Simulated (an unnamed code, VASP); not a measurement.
**BaTiO3 in VASP and in the unnamed code**

INCAR

```
PREC = Accurate
ENCUT = 1340
EDIFF = 1E-6
ISMEAR = 0
SIGMA = 0.01
LREAL = False
LASPH = True
NELM = 120
ALGO = Normal
ISIF = 2
LWAVE = False
LCHARG = False
GGA = PE
NBANDS = 28
GGA_COMPAT = False
```

The input KPOINTS:

```
Automatic mesh
0
Gamma
  6 6 6
```

File POSCAR:

```
BaTiO3
1.0
    4.0391089395      0.0000000000      0.0000000000
    0.0000000000      4.0391089395      0.0000000000
    0.0000000000      0.0000000000      4.0391089395
Ba Ti O
1 1 3
Direct
    0.5000000000      0.5000000000      0.5000000000
    0.0000000000      0.0000000000      0.0000000000
    0.5000000000      0.0000000000      0.0000000000
    0.0000000000      0.5000000000      0.0000000000
    0.0000000000      0.0000000000      0.5000000000
```

Input for the unnamed code:

```yaml
crystal:
  lattice:
    - [4.039108939461864, 0.0, 0.0]
    - [0.0, 4.039108939461864, 0.0]
    - [0.0, 0.0, 4.039108939461864]
  atoms:
    - { symbol: Ba, position: [0.5, 0.5, 0.5] }
    - { symbol: Ti, position: [0.0, 0.0, 0.0] }
    - { symbol: O, position: [0.5, 0.0, 0.0] }
    - { symbol: O, position: [0.0, 0.5, 0.0] }
    - { symbol: O, position: [0.0, 0.0, 0.5] }
basis:
  ecutwfc: 517.016338673772
kpoints:
  mp_grid:
    grid: [6, 6, 6]
hamiltonian:
  xc: pbe
scf:
  occupations:
    method: fixed
output:
  stress: true
```

Alike in both runs: task single point; functional PBE; k mesh 6 × 6 × 6; no spin polarisation.

|  | VASP | unnamed code |
| --- | --- | --- |
| version | VASP 6.6.1 | unnamed code |
| potentials or method | VASP PAW PBE potentials, release 64 (Ba_sv, Ti_sv, O_h), cutoff 1340 eV | plane waves, PAW |
| occupations | gaussian, width 0.01 eV | fixed |
| valence electrons in the cell | 40 | 40 |

|  | VASP | unnamed code | unnamed code less VASP |
| --- | --- | --- | --- |
| pressure (GPa) | -0.8 | -2.3 | -1.48 |

Neither program's run includes spin-orbit coupling.

How long it took:

|  | VASP | unnamed code |
| --- | --- | --- |
| wall time | not given | 1.9 s |
| run on | 1 core | 1 thread |
| processor | Intel Xeon Platinum 8488C (Sapphire Rapids) | Intel Xeon at 2.3 GHz |
| launch command | `mpirun -np 1 vasp_std > vasp.out` | not recorded |

Each run was timed once on a shared host, so it is rough. A time includes anything else that the run computed. The unnamed code was a development build. These times show the scale of the cost.
